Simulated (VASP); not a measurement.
# InSb (R3m) in VASP: further runs, part 2 of 2

VASP 6.6.1.

**3. Single point, PBE**

INCAR reads:

```
PREC = Accurate
ENCUT = 500
EDIFF = 1E-6
ISMEAR = 0
SIGMA = 0.01
LREAL = F
LASPH = T
NELM = 120
ALGO = Normal
ISIF = 2
LWAVE = F
LCHARG = F
GGA = PE
NBANDS = 16
GGA_COMPAT = F
```

KPOINTS reads:

```
Automatic mesh
0
Gamma
  9 9 9
```

POSCAR reads:

```
InSb
1.0
   -0.0276456484      3.2981258583      3.2981258583
    3.2981258583     -0.0276456484      3.2981258583
    3.2981258583      3.2981258583     -0.0276456484
In Sb
1 1
Direct
   -0.0006932195     -0.0006932195     -0.0006932195
    0.2506932195      0.2506932195      0.2506932195
```

Potentials or basis: VASP PAW PBE potentials, release 64 (In_d, Sb).

Command:

```bash
cat potpaw_PBE.64/In_d/POTCAR potpaw_PBE.64/Sb/POTCAR > POTCAR
mpirun -np 1 vasp_std > vasp.out
```

OUTCAR:

```text
PREC = Accurate
   ENCUT = 500
   EDIFF = 1E-6
   ISMEAR = 0
   LREAL = F
   LASPH = T
   NELM = 120
   ISIF = 2
   GGA = PE

 ion  position               nearest neighbor table
   1  0.999  0.999  0.999-   2 2.86   2 2.87   2 2.87   2 2.87
   2  0.251  0.251  0.251-   1 2.86   1 2.87   1 2.87   1 2.87

  LATTYP: Found a trigonal (rhomboedric) cell.
 ALAT       =     4.6643362482
 COS(alpha) =     0.4916005000

  Lattice vectors:

 A1 = (  -0.0276456484,   3.2981258583,   3.2981258583)
 A2 = (   3.2981258583,  -0.0276456484,   3.2981258583)
 A3 = (   3.2981258583,   3.2981258583,  -0.0276456484)

Analysis of symmetry for initial positions (statically):
=====================================================================
 Subroutine PRICEL returns:
 Original cell was already a primitive cell.

 Routine SETGRP: Setting up the symmetry group for a
 trigonal (rhombohedral) supercell.

 Subroutine GETGRP returns: Found  6 space group operations
 (whereof  6 operations were pure point group operations)
 out of a pool of 12 trial point group operations.

The static configuration has the point symmetry C_3v.

Analysis of symmetry for dynamics (positions and initial velocities):
=====================================================================
 Subroutine PRICEL returns:
 Original cell was already a primitive cell.

 Routine SETGRP: Setting up the symmetry group for a
 trigonal (rhombohedral) supercell.

 Subroutine GETGRP returns: Found  6 space group operations
 (whereof  6 operations were pure point group operations)
 out of a pool of 12 trial point group operations.

The dynamic configuration has the point symmetry C_3v.

 Subroutine INISYM returns: Found  6 space group operations
 (whereof  6 operations are pure point group operations),
 and found     1 'primitive' translations

----------------------------------------------------------------------------------------

                                     Primitive cell

  volume of cell :      72.6537

  direct lattice vectors                    reciprocal lattice vectors
    -0.027645648  3.298125858  3.298125858    -0.149708307  0.150973804  0.150973804
     3.298125858 -0.027645648  3.298125858     0.150973804 -0.149708307  0.150973804
     3.298125858  3.298125858 -0.027645648     0.150973804  0.150973804 -0.149708307

  length of vectors
     4.664336248  4.664336248  4.664336248     0.260765712  0.260765712  0.260765712

  position of ions in fractional coordinates (direct lattice)
     0.999306780  0.999306780  0.999306780
     0.250693220  0.250693220  0.250693220

  ion indices of the primitive-cell ions
   primitive index   ion index
                 1           1
                 2           2

----------------------------------------------------------------------------------------

 KPOINTS: Automatic mesh

Automatic generation of k-mesh.
 Grid dimensions read from file:
 generate k-points for:    9    9    9

 Generating k-lattice:

  Cartesian coordinates                     Fractional coordinates (reciprocal lattice)
    -0.016634256  0.016774867  0.016774867     0.111111111  0.000000000  0.000000000
     0.016774867 -0.016634256  0.016774867     0.000000000  0.111111111  0.000000000
     0.016774867  0.016774867 -0.016634256     0.000000000  0.000000000  0.111111111

  Length of vectors
     0.028973968  0.028973968  0.028973968

  Shift w.r.t. Gamma in fractional coordinates (k-lattice)
     0.000000000  0.000000000  0.000000000

 Subroutine IBZKPT returns following result:
 ===========================================

 Found     85 irreducible k-points:

 Following reciprocal coordinates:
            Coordinates               Weight
  0.000000  0.000000  0.000000      1.000000
  0.111111  0.000000 -0.000000      6.000000
  0.222222  0.000000  0.000000      6.000000
  0.333333 -0.000000 -0.000000      6.000000
  0.444444  0.000000  0.000000      6.000000
  0.111111  0.111111 -0.000000      6.000000
[... 16 lines left out ...]
 -0.333333  0.333333  0.000000      6.000000
  0.444444  0.444444  0.000000      6.000000
 [... further k-points ...]
   k-points           NKPTS =     85   k-points in BZ     NKDIM =     85   number of bands    NBANDS=     16
   number of dos      NEDOS =    301   number of ions     NIONS =      2
   total plane-waves  NPLWV =  46656
   dimension x,y,z NGX =    36 NGY =   36 NGZ =   36
   dimension x,y,z NGXF=    72 NGYF=   72 NGZF=   72
   ions per type =               1   1
   NGX,Y,Z   is equivalent  to a cutoff of  12.83, 12.83, 12.83 a.u.
   NGXF,Y,Z  is equivalent  to a cutoff of  25.66, 25.66, 25.66 a.u.
 SYSTEM =  unknown system
   PREC   = accura    normal or accurate (medium, high low for compatibility)
   ISTART =      0    job   : 0-new  1-cont  2-samecut
   ICHARG =      2    charge: 1-file 2-atom 10-const
   ISPIN  =      1    spin polarized calculation?
   LNONCOLLINEAR =      F non collinear calculations
   LSORBIT =      F    spin-orbit coupling
   LASPH  =      T    aspherical Exc in radial PAW
   ENCUT  =  500.0 eV  36.75 Ry    6.06 a.u.   8.50  8.50  8.50*2*pi/ulx,y,z
   NELM   =    120;   NELMIN=  2; NELMDL= -5     # of ELM steps
   EDIFF  = 0.1E-05   stopping-criterion for ELM
   LREAL  =      F    real-space projection
   EDIFFG = 0.1E-04   stopping-criterion for IOM
   NSW    =      0    number of steps for IOM
   IBRION =     -1    ionic relax: 0-MD 1-quasi-New 2-CG
   NFREE  =      0    steps in history (QN), initial steepest desc. (CG)
   ISIF   =      2    stress and relaxation
   ISYM   =      2    0-nonsym 1-usesym 2-fastsym
   POTIM  = 0.5000    time-step for ionic-motion
   TEBEG  =    0.0;   TEEND  =   0.0 temperature during run
   PSTRESS=    0.0 pullay stress
   NELECT =      18.0000    total number of electrons
   NUPDOWN=      -1.0000    fix difference up-down
   EMIN   =  10.00;   EMAX   =-10.00  energy-range for DOS
   EFERMI =   0.00;   METHOD = LEGACY
   ISMEAR =     0;   SIGMA  =   0.01  broadening in eV -4-tet -1-fermi 0-gaus
   EFERMI_NEDOS =   21; number of points for ismear=-14 and -15
   IALGO  =     38    algorithm
   IMIX   =      4    mixing-type and parameters
     AMIX     =   0.40;   BMIX     =  1.00
     AMIX_MAG =   1.60;   BMIX_MAG =  1.00
  volume/ion in A,a.u.               =      36.33       245.15
  Fermi-wavevector in a.u.,A,eV,Ry     =   1.028205  1.943025 14.384151  1.057205
  Thomas-Fermi vector in A             =   2.162189
   LORBIT       =      0    0 simple, 1 ext, 2 COOP (PROOUT), +10 PAW based schemes
   GGA     = PE    functional components
   LHFCALC =     F    Hartree Fock is set to
   AEXX    =    0.0000 exact exchange contribution
   IVDW    =     0    specifies the selected vdW correction
   LEPSILON=     F    determine dielectric tensor
   LRPA    =     F    only Hartree local field effects (RPA)
 non-spin polarized calculation
 Gauss-broadening in eV      SIGMA  =   0.01
  energy-cutoff  :      500.00
  volume of cell :       72.65
 maximum number of plane-waves:      1868
 NGX is ok and might be reduce to    36
   NGX = 17   NGY = 17   NGZ = 17

 number of electron      18.0000006 magnetization

 Free energy of the ion-electron system (eV)
  ---------------------------------------------------
  ext. energy  EPLUGINS =         0.00000000
  ---------------------------------------------------
  free energy    TOTEN  =        -6.94971063 eV

  energy without entropy =       -6.94971063  energy(sigma->0) =       -6.94971063

 E-fermi :   4.4440     XC(G=0):  -8.4044

 val. band max:        4.4046947769   @ k =   0.0000   0.0000   0.0000
 cond. band min:       4.4825269162   @ k =   0.0000   0.0000   0.0000
 fundamental gap:      0.0778321393
 Fermi energy:         4.4440075314

 k-point     1 :       0.0000    0.0000    0.0000
  band No.  band energies     occupation
      1     -10.0486      2.00000
      2     -10.0477      2.00000
      3     -10.0477      2.00000
      4      -9.9801      2.00000
      5      -9.9801      2.00000
      6      -5.8853      2.00000
[... 8 lines left out ...]
     15      12.5768      0.00000
     16      12.5768      0.00000
[... 419 lines left out ...]
 k-point    24 :       0.4444    0.4444    0.0000
  band No.  band energies     occupation
      1     -10.1082      2.00000
      2     -10.0156      2.00000
      3     -10.0143      2.00000
      4      -9.9939      2.00000
      5      -9.9729      2.00000
      6      -4.2453      2.00000
[... 8 lines left out ...]
     15      14.3358      0.00000
     16      14.7046      0.00000

 [... further k-points ...]

------------------------ aborting loop because EDIFF is reached ----------------------------------------

  FORCE on cell =-STRESS in cart. coord.  units (eV):
  Direction    XX          YY          ZZ          XY          YZ          ZX
  --------------------------------------------------------------------------------------
  -------------------------------------------------------------------------------------
  Total        0.0767306      0.0767306      0.0767306      0.0936421      0.0936421      0.0936421
  in kB        1.6920816      1.6920816      1.6920816      2.0650173      2.0650173      2.0650173
  external PRESSURE =       1.6920816 kB  Pullay stress =       0.0000000 kB

 VOLUME and BASIS-vectors are now :
 -----------------------------------------------------------------------------
  energy-cutoff  :      500.00
  volume of cell :       72.65
      direct lattice vectors                 reciprocal lattice vectors
    -0.027645648  3.298125858  3.298125858    -0.149708307  0.150973804  0.150973804
     3.298125858 -0.027645648  3.298125858     0.150973804 -0.149708307  0.150973804
     3.298125858  3.298125858 -0.027645648     0.150973804  0.150973804 -0.149708307

 POSITION                                       TOTAL-FORCE (eV/Angst)
 -----------------------------------------------------------------------------------
      6.56405      6.56405      6.56405        -0.001313     -0.001313     -0.001313
      1.64671      1.64671      1.64671         0.001313      0.001313      0.001313
 -----------------------------------------------------------------------------------
    total drift:                               -0.000022     -0.000022     -0.000022

  FREE ENERGIE OF THE ION-ELECTRON SYSTEM (eV)
  ---------------------------------------------------
  free  energy   TOTEN  =        -6.9497106328 eV

  energy  without entropy=       -6.9497106328  energy(sigma->0) =       -6.94971063
```

OSZICAR:

```text
N       E                     dE             d eps       ncg     rms          rms(c)
DAV:   1     0.110490935857E+03    0.11049E+03   -0.76940E+03  2720   0.107E+03
DAV:   2     0.346401568561E-01   -0.11046E+03   -0.10689E+03  3128   0.271E+02
DAV:   3    -0.684142534113E+01   -0.68761E+01   -0.68552E+01  3480   0.703E+01
DAV:   4    -0.703676681004E+01   -0.19534E+00   -0.19530E+00  3376   0.139E+01
DAV:   5    -0.704774149842E+01   -0.10975E-01   -0.10975E-01  4144   0.266E+00    0.374E+00
DAV:   6    -0.695806038587E+01    0.89681E-01   -0.15054E-01  3952   0.560E+00    0.217E+00
DAV:   7    -0.694776828966E+01    0.10292E-01   -0.60864E-02  3624   0.220E+00    0.590E-01
DAV:   8    -0.694895386260E+01   -0.11856E-02   -0.70447E-03  3496   0.923E-01    0.215E-01
DAV:   9    -0.694959442630E+01   -0.64056E-03   -0.85536E-04  3416   0.244E-01    0.710E-02
DAV:  10    -0.694966230070E+01   -0.67874E-04   -0.54174E-05  3576   0.501E-02    0.315E-02
DAV:  11    -0.694970875290E+01   -0.46452E-04   -0.83007E-05  3160   0.572E-02    0.213E-02
DAV:  12    -0.694970984516E+01   -0.10923E-05   -0.12498E-06  3224   0.780E-03    0.694E-03
DAV:  13    -0.694971063277E+01   -0.78761E-06   -0.16359E-06  3200   0.742E-03
   1 F= -.69497106E+01 E0= -.69497106E+01  d E =-.578963E-11
```

It took 66 s on 1 thread of Intel Xeon 8481C, shared host; peak memory 0.26 GiB.

What came out:

- Free energy: -6.9497 eV
- Pressure: 0.2 GPa
- Band gap on the k mesh: 0.08 eV

Forces on the atoms (eV/Å):
```
In  -0.001 -0.001 -0.001
Sb   0.001  0.001  0.001
```

Stress tensor (GPa, compression positive):
```
0.17 0.21 0.21
0.21 0.17 0.21
0.21 0.21 0.17
```

Caveat: semilocal functionals underestimate gaps, and a narrow one can read as zero; spin-orbit coupling is left out, which moves the levels of the heavy elements.
